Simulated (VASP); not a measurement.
Runs of VASP 6.6.1 on ZnCu. The structure is that of space group R-3m (No. 166), or close to it. The cells are those of the table. 

```tsv
cell	further INCAR settings	gap on the mesh (eV)	pressure (GPa)
a = 3.446 Å, angles 55.6°, 2 atoms	ALGO = Fast; EDIFF = 1e-06; NBANDS = 18	none	(a)
a = 3.166 Å, angles 107.6°, 2 atoms	ALGO = Fast; EDIFF = 1e-06; NBANDS = 18	none	116.5
a = 2.936 Å, angles 82.0°, 2 atoms	ALGO = Fast; EDIFF = 1e-07; NBANDS = 18	none	13.2
a = 3.075 Å, angles 73.3°, 2 atoms	ALGO = Fast; EDIFF = 1e-06; NBANDS = 18	none	13.2
a = 3.167 Å, angles 64.4°, 2 atoms	ALGO = Fast; EDIFF = 1e-07; NBANDS = 18	none	29.2
```

Alike in all rows: task single point; level PBE; potentials or basis VASP PAW PBE potentials, release 64 (Zn, Cu); no spin polarisation; k mesh 16 × 16 × 16; cutoff (eV) 520; smearing gaussian 0.15 eV.

Q: Fill in the values left out.

A: (a) 18.9.

Caveats: the cell stands under pressure; atoms lie so close that the PAW spheres overlap strongly, which falsifies energies and pressures (at least some runs).

A gap of «none» marks levels without a gap at the run's occupations.

Timing: 5 timed runs behind this (PBE single point; inputs of 2 atoms) took 63 s to 2.4 min of wall time each (median 70 s), on one MPI rank of Intel Xeon 6975P-C (Granite Rapids). Launch command: `mpirun -np 1 vasp_std > vasp.out`. The hosts were shared with other jobs.
